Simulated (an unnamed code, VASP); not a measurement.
One calculation of P, two programs

Contents of POSCAR:

```
P
1.0
    2.7911685620      0.0000000000      0.0000000000
    0.0000000000     29.6284763415      0.0000000000
    0.0000000000      0.0000000000      4.6320847100
P
4
Direct
    0.0000000000      0.9702614300      0.5921507200
    0.0000000000      0.0297385700      0.4078492800
    0.5000000000      0.0297385700      0.0921507200
    0.5000000000      0.9702614300      0.9078492800
```

File INCAR.step1:

```
SYSTEM = P
ALGO = Normal
EDIFF = 1E-4
ENCUT = 520
GGA = PE
ISMEAR = 0
LASPH = .True.
LCHARG = .False.
LREAL = .False.
LWAVE = .True.
NBANDS = 18
NELM = 100
PREC = Accurate
SIGMA = 0.05
```

INCAR.step2

```
SYSTEM = P
ALGO = Normal
EDIFF = 1E-6
ENCUT = 520
ISIF = 2
ISMEAR = 0
ISTART = 1
LASPH = .True.
LCHARG = .False.
LMIXTAU = .True.
LREAL = .False.
LWAVE = .False.
METAGGA = R2SCAN
NBANDS = 18
NELM = 100
PREC = Accurate
SIGMA = 0.05
```

The input KPOINTS:

```
k-points
0
Gamma
  8 1 6
  0 0 0
```

Input for the unnamed code:

```yaml
crystal:
  lattice:
    - [2.791168562, 0.0, 0.0]
    - [0.0, 29.6284763415, 0.0]
    - [0.0, 0.0, 4.63208471]
  atoms:
    - { symbol: P, position: [0.0, 0.97026143, 0.59215072] }
    - { symbol: P, position: [0.0, 0.02973857, 0.40784928] }
    - { symbol: P, position: [0.5, 0.02973857, 0.09215072] }
    - { symbol: P, position: [0.5, 0.97026143, 0.90784928] }
basis:
  ecutwfc: 500
kpoints:
  mp_grid: { grid: [8, 1, 6] }
hamiltonian:
  xc: r2scan
scf:
  occupations: { method: gaussian, width: 0.05 }
output:
  forces: true
  stress: true
  eigenvalues: true
```

Change from the starting cell: strain -0.1500 x Voigt [1, 1, 0, 0, 0, 0], atoms carried along.

Alike in both runs: task single point; functional r2SCAN; k mesh 8 × 1 × 6; occupations gaussian, width 0.05 eV; no spin polarisation.

```csv
,VASP,unnamed code
version,VASP 6.6.1,unnamed code
potentials or method,"VASP PAW PBE potentials, release 64 (P)","scalar-relativistic, plane waves, PAW"
plane-wave cutoff (eV),520,500
valence electrons in the cell,20,20
```

|  | VASP | unnamed code | unnamed code less VASP |
| --- | --- | --- | --- |
| gap on the k mesh at the Fermi level (eV) | 0.64 | 0.62 | -0.015 |
| least direct gap on the mesh (eV) | 0.86 | 0.82 | -0.048 |
| rms of the force components (eV/Å) | 2.682 | 2.781 | +0.0987 |

VASP's potentials were made for PBE, not for r2SCAN. Atom by atom the forces differ by 0.114 eV/Å (rms over components). With one functional, cell and mesh, what is left measures potentials, basis and numerics.

Time and hardware:

- unnamed code: 21 s of wall time on 1 thread of an Arm Neoverse V2, started by `dft run input.yaml --threads 1 --pin off --max-ram 2560MiB --backend cpu --events-out ev --progress --plain --runs-dir out`.

Each run was timed once on a host shared with other jobs, which can slow it. A time includes anything else that the run computed. The unnamed code was a development build. These times show the scale of the cost.
